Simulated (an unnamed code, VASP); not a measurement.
## Y3Si2F in VASP and in the unnamed code

The input INCAR:

```
PREC = Accurate
ENCUT = 910
EDIFF = 1E-7
ISMEAR = 0
SIGMA = 0.1
LREAL = False
LASPH = True
NELM = 120
ALGO = Normal
ISIF = 3
LWAVE = False
LCHARG = False
GGA = PE
IBRION = 2
NSW = 90
EDIFFG = -0.04
GGA_COMPAT = False
NELMIN = 4
```

KPOINTS

```
Automatic mesh
0
Gamma
  3 3 6
```

File POSCAR:

```
Y3Si2F
1.0
    6.1364624800      0.0000000000      0.0000000000
   -3.0682312400      5.3143324000      0.0000000000
    0.0000000000      0.0000000000      3.3220697600
Y Si F
3 2 1
Direct
    0.5000000000      0.0000000000      0.5000000000
    0.5000000000      0.5000000000      0.5000000000
    0.0000000000      0.5000000000      0.5000000000
    0.3333333300      0.6666666700      0.0000000000
    0.6666666700      0.3333333300      0.0000000000
    0.0000000000      0.0000000000      0.0000000000
```

Input for the unnamed code:

```yaml
crystal:
  lattice:
    - [6.13646248, 0.0, 0.0]
    - [-3.06823124, 5.3143324, 0.0]
    - [0.0, 0.0, 3.32206976]
  atoms:
    - { symbol: "Y", position: [0.5, 0.0, 0.5] }
    - { symbol: "Y", position: [0.5, 0.5, 0.5] }
    - { symbol: "Y", position: [0.0, 0.5, 0.5] }
    - { symbol: Si, position: [0.33333333, 0.66666667, 0.0] }
    - { symbol: Si, position: [0.66666667, 0.33333333, 0.0] }
    - { symbol: F, position: [0.0, 0.0, 0.0] }
basis:
  ecutwfc: 420
kpoints:
  mp_grid: { grid: [3, 3, 6] }
hamiltonian:
  xc: pbe
scf:
  occupations: { method: gaussian, width: 0.1 }
  lower_state_search: "off"
output:
  forces: true
  stress: true
  eigenvalues: true
relax:
  adjacent_minimum: "off"
  f_tol: 0.04
  max_steps: 70
  cell: { stress_tol: 0.4 }
```

Change from the starting cell: species swapped into the SmB2Ru3 type (P6/mmm, No. 191).

Alike in both runs: task relaxation of cell and atoms; functional PBE; k mesh 3 × 3 × 6; occupations gaussian, width 0.1 eV; no spin polarisation.

|  | VASP | unnamed code |
| --- | --- | --- |
| version | VASP 6.6.1 | unnamed code |
| potentials or method | VASP PAW PBE potentials, release 64 (Y_sv, Si, F_h), cutoff 910 eV | scalar-relativistic, plane waves, PAW |
| valence electrons in the cell | 48 | 48 |

```tsv
	VASP	unnamed code	unnamed code less VASP
gap on the k mesh at the Fermi level, each at its own relaxed structure (eV)	0.03	0.19	+0.157
relaxed volume (Å³/atom)	28.38	30.15	+1.776
relaxed cell length with the largest relative difference (Å)	7.242	7.445	+0.2027
```

One of these differences is far larger than is usual between the two programs; its cause wasn't traced.

Noted on VASP's run: the cutoff is short for stress, so the pressure is rough; the volume moved by over 15 %.

How long it took:

|  | VASP | unnamed code |
| --- | --- | --- |
| wall time | not given | 39 s |
| run on | 1 core | 1 thread |
| processor | AMD EPYC 9R45 (Zen 5) | Arm Neoverse V2 |
| launch command | `mpirun -np 1 vasp_std > vasp.out` | `dft run input.yaml --threads 1 --pin off --max-ram 2560MiB --backend cpu --events-out ev --progress --plain --runs-dir out` |

Each time is that of a single run on a host shared with other jobs, which can slow it. The unnamed code's time covers its whole relaxation, of 12 steps. The unnamed code was a development build. These times show the scale of the cost.
